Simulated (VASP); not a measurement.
Write the native input for VASP 6.6.1 that does the following.

```
Task                   : single point
Functional             : PBE
Potentials or basis    : VASP PAW PBE potentials, release 64 (Ta_pv, N)
Cutoff                 : 600 eV
k mesh                 : 11 × 11 × 11
Occupations            : fermi-dirac, width 0.05 eV
Spin                   : no spin polarisation
Dipole correction      : no
Further INCAR settings : ALGO = Normal; EDIFF = 1e-06; NBANDS = 15
```

The structure of TaN lies in POSCAR:

```
TaN
1.0
    0.0000000000      2.1790000000      2.1790000000
    2.1790000000      0.0000000000      2.1790000000
    2.1790000000      2.1790000000      0.0000000000
Ta N
1 1
Direct
    0.5000000000      0.5000000000      0.5000000000
    0.0000000000      0.0000000000      0.0000000000
```

These files were run (other wordings do the same):

INCAR

```
PREC     = Accurate       # precision mode
ENCUT    = 600            # plane-wave cutoff, eV
EDIFF    = 1E-6           # SCF threshold, eV
ISMEAR   = -1             # smearing method
SIGMA    = 0.05           # smearing width, eV
LREAL    = False          # projectors in reciprocal space
LASPH    = True           # aspherical terms in the spheres
NELM     = 120            # most SCF steps
ALGO     = Normal         # electronic algorithm
ISIF     = 2              # what is computed and relaxed
LWAVE    = False          # write WAVECAR
LCHARG   = True           # write CHGCAR
GGA      = PE             # functional
LELF     = True           # ELF
LVHAR    = True         
NBANDS   = 15             # bands
GGA_COMPAT= False
```

KPOINTS

```
regular mesh
0
Gamma
  11 11 11
```

Potentials or basis: VASP PAW PBE potentials, release 64 (Ta_pv, N).

Run with:

```console
$ cat potpaw_PBE.64/Ta_pv/POTCAR potpaw_PBE.64/N/POTCAR > POTCAR
$ mpirun -np 1 vasp_std > vasp.out
```

It gave:

```json
{"Pressure": "15.5 GPa", "Band gap on the k mesh": "zero (bands 8 and 9 overlap by 3.93 eV)"}
```

Caveat: the cell stands under pressure; spin-orbit coupling is left out, which moves the levels of the heavy elements.

Run time: 14 s on 1 thread of Intel Xeon 8481C, with other jobs on the host, peak memory 0.17 GiB.
